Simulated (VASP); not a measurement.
# Mg12F (a cell with a defect) in VASP: a series of runs, part 2 of 2

VASP 6.6.1. Earlier steps stand in the parts before.

## 5. Single point, PBE

File INCAR:

```
SYSTEM = Mg12F
PREC = Accurate
ENCUT = 520
EDIFF = 1E-6
ISMEAR = -1
SIGMA = 0.05
LREAL = .FALSE.
LASPH = .TRUE.
NELM = 100
ALGO = Normal
ISIF = 2
LWAVE = .FALSE.
LCHARG = .FALSE.
GGA = PE
NBANDS = 28
```

File KPOINTS:

```
regular mesh
0
G
  3 2 3
  0 0 0
```

File POSCAR:

```
Mg12F
1.0
    6.4200000000      0.0000000000      0.0000000000
   -4.8150000000      8.3398250000      0.0000000000
    0.0000000000      0.0000000000      5.2130400000
Mg F
12 1
Direct
    0.1096548175      0.0581067349      0.0049874929
    0.2415233047      0.3073685599      0.5823857097
    0.0548483113      0.3603792646     -0.0023786505
    0.3027712306      0.6312962202      0.5838244096
    0.0480064096      0.7020770820      0.0539032887
    0.1671578706      0.8787234744      0.4987492902
    0.5350332598     -0.0156358197      0.0662185596
    0.6039888762      0.1989010561      0.5691688535
    0.5522445875      0.3667103327      0.1600217915
    0.7658603418      0.6035977973      0.5715283213
    0.5993605458      0.6970290144      0.0555529979
    0.7346960776      0.9691690173      0.5571221399
    0.1589617378      0.4771203233      1.2845096144
```

The run is started by

```
cat potpaw_PBE.64/Mg/POTCAR potpaw_PBE.64/F/POTCAR > POTCAR
mpirun -np 1 vasp_std > vasp.out
```

Wall time 66 s (1 thread of Intel Xeon Platinum 8559C (Emerald Rapids), shared host); peak memory 0.38 GiB.

Results (log left out):

```
Free energy            : -21.5275 eV
Pressure               : 3.8 GPa
Largest force          : 1.862 eV/Å
Band gap on the k mesh : zero (an odd number of electrons rules out a gap without spin polarisation)
```

Forces on the atoms (eV/Å):
```
Mg  -0.081 -0.394  0.234
Mg   0.194 -0.564 -0.531
Mg  -0.909 -1.073 -0.645
Mg  -0.462  0.049 -0.239
Mg   0.382 -0.355 -0.425
Mg   0.101  1.371  0.530
Mg  -0.137  0.499 -0.111
Mg  -0.029  0.504  0.544
Mg   0.321  0.121 -1.325
Mg  -0.355 -0.826  0.237
Mg  -0.174  0.332  0.229
Mg   0.994 -0.565 -0.122
F    0.153  0.900  1.623
```

Stress tensor (GPa, compression positive):
```
 2.89 -0.69 -0.27
-0.69  2.70  0.75
-0.27  0.75  5.75
```

Levels at points of the mesh, in eV from the Fermi level:
```csv
k point,band 13,band 14,band 15,band 16,band 17,band 18
"(0.00, 0.00, 0.00)",-1.15,-0.32,-0.11,0.39,0.47,0.81
"(0.00, 0.50, 0.00)",-1.16,-0.88,-0.79,-0.44,0.13,0.29
```

Caveat: the k points lie up to 0.40 Å⁻¹ apart, too coarse for converged energies and pressures of a metal.

## 6. Single point, PBE

File INCAR:

```
PREC = Accurate
ENCUT = 520
EDIFF = 1E-6
ISMEAR = -1
SIGMA = 0.05
LREAL = F
LASPH = T
NELM = 100
ALGO = Normal
ISIF = 2
LWAVE = F
LCHARG = F
GGA = PE
NBANDS = 28
```

File KPOINTS:

```
Automatic mesh
0
Gamma
  3 2 3
```

File POSCAR:

```
Mg12F
1.0
    6.4200000000      0.0000000000      0.0000000000
   -4.8150000000      8.3398250000      0.0000000000
    0.0000000000      0.0000000000      5.2130400000
Mg F
12 1
Direct
   -0.0155682406      0.0739463958      0.0458465694
    0.1531250750      0.2584346794      0.5249719933
   -0.0335327889      0.3585087217      0.1130242622
    0.2758680669      0.6725800601      0.6029878919
    0.0405285508      0.6955541633     -0.0234028513
    0.1271287230      0.8726202288      0.4884290165
    0.4874196535     -0.0195567653      0.0884129030
    0.6020260997      0.1424730135      0.5905191596
    0.4639081536      0.3049824187      0.0521384835
    0.7189953369      0.4901661606      0.5622630941
    0.5364549598      0.6516803410      0.1208507896
    0.8512168145      0.9620585564      0.5794123966
    0.0166187683      0.4383785031      1.5110760708
```

Potentials or basis: VASP PAW PBE potentials, release 64 (Mg, F).

The run is started by

```
cat potpaw_PBE.64/Mg/POTCAR potpaw_PBE.64/F/POTCAR > POTCAR
mpirun -np 1 vasp_std > vasp.out
```

OUTCAR:

```text
PREC = Accurate
   ENCUT = 520
   EDIFF = 1E-6
   ISMEAR = -1
   LREAL = F
   LASPH = T
   NELM = 100
   ISIF = 2
   GGA = PE

 ion  position               nearest neighbor table
   1  0.984  0.074  0.046-  12 2.62   9 2.75   3 2.82   7 2.86   2 2.94  12 2.95   2 3.13   6 3.42
                            11 3.64
   2  0.153  0.258  0.525-  13 2.30  12 2.54   3 2.85   1 2.94   9 3.06   1 3.13   8 3.15  10 3.18
                             9 3.29   8 3.59   3 3.59   6 3.64
[... 553 lines left out ...]
  energy-cutoff  :      520.00
  volume of cell :      279.11
      direct lattice vectors                 reciprocal lattice vectors
     6.420000000  0.000000000  0.000000000     0.155763240  0.089929945  0.000000000
    -4.815000000  8.339825000  0.000000000     0.000000000  0.119906593  0.000000000
     0.000000000  0.000000000  5.213040000     0.000000000  0.000000000  0.191826650

 POSITION                                       TOTAL-FORCE (eV/Angst)
 -----------------------------------------------------------------------------------
      5.96400      0.61670      0.23900         0.569305     -0.708123      0.506439
     -0.26130      2.15530      2.73670         0.810966      1.321063      0.571850
      4.47850      2.98990      0.58920        -0.231549      0.414166     -0.362811
     -1.46740      5.60920      3.14340         1.843080     -0.641979     -0.767701
     -3.08890      5.80080      5.09104        -1.154590      0.040862      1.479394
     -3.38550      7.27750      2.54620         0.919431     -0.126142     -0.636061
     -1.59160      8.17672      0.46090         0.076220     -0.032011     -0.099932
      3.17900      1.18820      3.07840        -0.273243      0.370486      0.096423
      1.50980      2.54350      0.27180         0.228739      0.372176     -0.024298
      2.25580      4.08790      2.93110        -0.242346      0.394213     -0.196796
      0.30620      5.43490      0.63000         0.125682      0.356764     -0.174240
      0.83250      8.02340      3.02050        -2.839887     -1.493508     -0.127092
     -2.00410      3.65600      2.66426         0.168189     -0.267967     -0.265175
 -----------------------------------------------------------------------------------
    total drift:                               -0.000173      0.000141     -0.000183

  FREE ENERGIE OF THE ION-ELECTRON SYSTEM (eV)
  ---------------------------------------------------
  free  energy   TOTEN  =       -19.9606254356 eV

  energy  without entropy=      -19.8943533718  energy(sigma->0) =      -19.92748940
```

OSZICAR:

```text
N       E                     dE             d eps       ncg     rms          rms(c)
DAV:   1     0.933211695747E+02    0.93321E+02   -0.98022E+03   560   0.818E+02
DAV:   2    -0.726604374193E+01   -0.10059E+03   -0.92595E+02   724   0.130E+02
DAV:   3    -0.208503046815E+02   -0.13584E+02   -0.13415E+02   684   0.453E+01
DAV:   4    -0.210017670534E+02   -0.15146E+00   -0.15127E+00   676   0.533E+00
DAV:   5    -0.210030425197E+02   -0.12755E-02   -0.12754E-02   680   0.542E-01    0.559E+00
DAV:   6    -0.200375695082E+02    0.96547E+00   -0.37189E+00   636   0.880E+00    0.230E+00
DAV:   7    -0.199940050799E+02    0.43564E-01   -0.30030E-01   632   0.236E+00    0.131E+00
DAV:   8    -0.199631324554E+02    0.30873E-01   -0.44415E-02   700   0.102E+00    0.302E-01
DAV:   9    -0.199608173899E+02    0.23151E-02   -0.67807E-03   664   0.424E-01    0.797E-02
DAV:  10    -0.199606281961E+02    0.18919E-03   -0.99128E-04   640   0.152E-01    0.288E-02
DAV:  11    -0.199606230593E+02    0.51368E-05   -0.73240E-05   684   0.401E-02    0.100E-02
DAV:  12    -0.199606247456E+02   -0.16863E-05   -0.39937E-06   656   0.977E-03    0.245E-03
DAV:  13    -0.199606254356E+02   -0.69004E-06   -0.10910E-06   384   0.508E-03
   1 F= -.19960625E+02 E0= -.19927489E+02  d E =-.662721E-01
```

stdout:

```text
POSCAR found type information on POSCAR MgF
 POSCAR found :  2 types and      13 ions
 scaLAPACK will be used
 LDA part: xc-table for (Slater+PW92), standard interpolation
 -----------------------------------------------------------------------------
|                                                                             |
|           W    W    AA    RRRRR   N    N  II  N    N   GGGG   !!!           |
|           W    W   A  A   R    R  NN   N  II  NN   N  G    G  !!!           |
|           W    W  A    A  R    R  N N  N  II  N N  N  G       !!!           |
|           W WW W  AAAAAA  RRRRR   N  N N  II  N  N N  G  GGG   !            |
|           WW  WW  A    A  R   R   N   NN  II  N   NN  G    G                |
|           W    W  A    A  R    R  N    N  II  N    N   GGGG   !!!           |
|                                                                             |
|     Your reciprocal lattice and k-lattice belong to different lattice       |
|     classes:                                                                |
|                                                                             |
|        The reciprocal lattice is simple monoclinic,                         |
|        whereas your k-lattice is hexagonal.                                 |
|                                                                             |
|     Results are often still useful ...                                      |
|                                                                             |
 -----------------------------------------------------------------------------

 POSCAR, INCAR and KPOINTS ok, starting setup
 FFT: planning ... GRIDC
 FFT: planning ... GRID_SOFT
 FFT: planning ... GRID
 WAVECAR not read
 entering main loop
```

Run time: 66 s. Hardware: 1 thread of Intel Xeon Platinum 8559C (Emerald Rapids), shared host; peak memory 0.36 GiB.

What came out:

```yaml
Free_energy: -19.9606 eV
Pressure: 4.7 GPa
Largest_force: 3.211 eV/Å
Band_gap_on_the_k_mesh: zero (an odd number of electrons rules out a gap without spin polarisation)
```

Forces in eV/Å, atoms in the order of the input:
```
Mg   0.569 -0.708  0.506
Mg   0.811  1.321  0.572
Mg  -0.232  0.414 -0.363
Mg   1.843 -0.642 -0.768
Mg  -1.155  0.041  1.479
Mg   0.919 -0.126 -0.636
Mg   0.076 -0.032 -0.100
Mg  -0.273  0.370  0.096
Mg   0.229  0.372 -0.024
Mg  -0.242  0.394 -0.197
Mg   0.126  0.357 -0.174
Mg  -2.840 -1.494 -0.127
F    0.168 -0.268 -0.265
```

Levels at points of the mesh, in eV from the Fermi level:
```tsv
k point	band 12	band 13	band 14	band 15	band 16	band 17	band 18	band 19
(0.00, 0.00, 0.00)	-1.56	-1.17	-0.25	0.03	0.29	0.59	0.67	1.12
(0.00, 0.50, 0.00)	-1.72	-1.48	-0.84	-0.60	-0.32	0.07	0.40	1.29
```

Caveat: the k points lie up to 0.40 Å⁻¹ apart, too coarse for converged energies and pressures of a metal; the atoms stand as in a frame of molecular dynamics.

## 7. Overview

```tsv
cell	gap on the mesh (eV)	pressure (GPa)	largest force (eV/Å)
as given, atomic positions A	none	0.3	0.07
as given, atomic positions B	none	3.4	1.94
as given, atomic positions C	none	3.3	2.27
as given, atomic positions D	none	3.8	1.86
as given, atomic positions E	none	4.7	3.21
```

Alike in all rows: task single point; level PBE; potentials or basis VASP PAW PBE potentials, release 64 (Mg, F); no spin polarisation; k mesh 3 × 2 × 3; cutoff (eV) 520; smearing fermi-dirac 0.05 eV.

Caveats: all runs use coarse meshes; the atoms stand as in a frame of molecular dynamics (at least some runs).

Absolute energies hang on the potentials; compare differences alone.
